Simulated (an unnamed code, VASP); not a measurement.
# ZnS in VASP and in the unnamed code

```xyz
4
Lattice="3.8110 0.0000 0.0000 -1.9055 3.3004 0.0000 0.0000 0.0000 6.2340" Properties=species:S:1:pos:R:3 pbc="T T T"
Zn    0.0000    2.2003    0.0000
Zn    1.9055    1.1001    3.1170
S     0.0000    2.2003    2.4001
S     1.9055    1.1001    5.5171
```

Alike in both runs: task single point; functional PBE-based global hybrid with a share of 0.2 of exact exchange; k mesh 4 × 4 × 2; no spin polarisation.

```csv
,VASP,unnamed code
version,VASP 6.6.1,unnamed code
potentials or method,"VASP PAW PBE potentials, release 64 (Zn, S), cutoff 400 eV","plane waves, PAW"
occupations,"gaussian, width 0.01 eV",fixed
valence electrons in the cell,36,36
```

```tsv
	VASP	unnamed code	unnamed code less VASP
gap on the k mesh at the Fermi level (eV)	3.80	3.77	-0.028
```

VASP's potentials were made for PBE, not for PBE-based global hybrid.

The k mesh is coarse, so the values compare programs but aren't converged.

How long it took:

|  | VASP | unnamed code |
| --- | --- | --- |
| wall time | not given | 5.3 s |
| run on | 1 core | 1 thread |
| processor | virtual AMD Turin | AMD EPYC 9R45 (Zen 5) |
| launch command | `mpirun -np 1 vasp_std > vasp.out` | not recorded |

Each time is that of a single run on a host shared with other jobs, which can slow it. A time includes anything else that the run computed. The unnamed code was a development build.
